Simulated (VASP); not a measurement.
Set up this calculation in VASP 6.6.1, as the native input.

```yaml
Task: single point
Functional: PBEsol
Potentials_or_basis: VASP PAW PBE potentials, release 64 (Al, N)
Cutoff: 520 eV
k_mesh: 6 × 6 × 4
Occupations: fermi-dirac, width 0.05 eV
Spin: no spin polarisation
Dipole_correction: no
Further_INCAR_settings: ALGO = Normal; EDIFF = 1e-06; NBANDS = 16
```

The structure of AlN lies in POSCAR:

```
AlN
1.0
    3.1138161393      0.0000000000      0.0000000000
   -1.5569080697      2.6966438794      0.0000000000
    0.0000000000      0.0000000000      4.9835290000
Al N
2 2
Direct
    0.6666667000      0.3333333000      0.4969995000
    0.3333333000      0.6666667000      0.9969995000
    0.3333333000      0.6666667000      0.3790005000
    0.6666667000      0.3333333000      0.8790005000
```

One way to write it, as run:

INCAR

```
SYSTEM = AlN
ALGO = Normal
EDIFF = 1E-6
ENCUT = 520
GGA = PS
GGA_COMPAT = .FALSE.
ISIF = 2
ISMEAR = -1
LASPH = .TRUE.
LCHARG = .TRUE.
LELF = .TRUE.
LREAL = .FALSE.
LVHAR = .TRUE.
LWAVE = .FALSE.
NBANDS = 16
NELM = 120
PREC = Accurate
SIGMA = 0.05
```

KPOINTS

```
k-points
0
G
  6 6 4
  0 0 0
```

Potentials or basis: VASP PAW PBE potentials, release 64 (Al, N).

Command:

```console
$ cat potpaw_PBE.64/Al/POTCAR potpaw_PBE.64/N/POTCAR > POTCAR
$ mpirun -np 1 vasp_std > vasp.out
```

Results of the run:

```
Pressure               : 0.0 GPa
Band gap on the k mesh : 4.11 eV
```

Caveat: the PAW data sets were made with another functional, which shifts forces and pressure a little.

Run time: 8.7 s on 1 thread of Intel Xeon 8481C (shared host), peak memory 0.15 GiB.
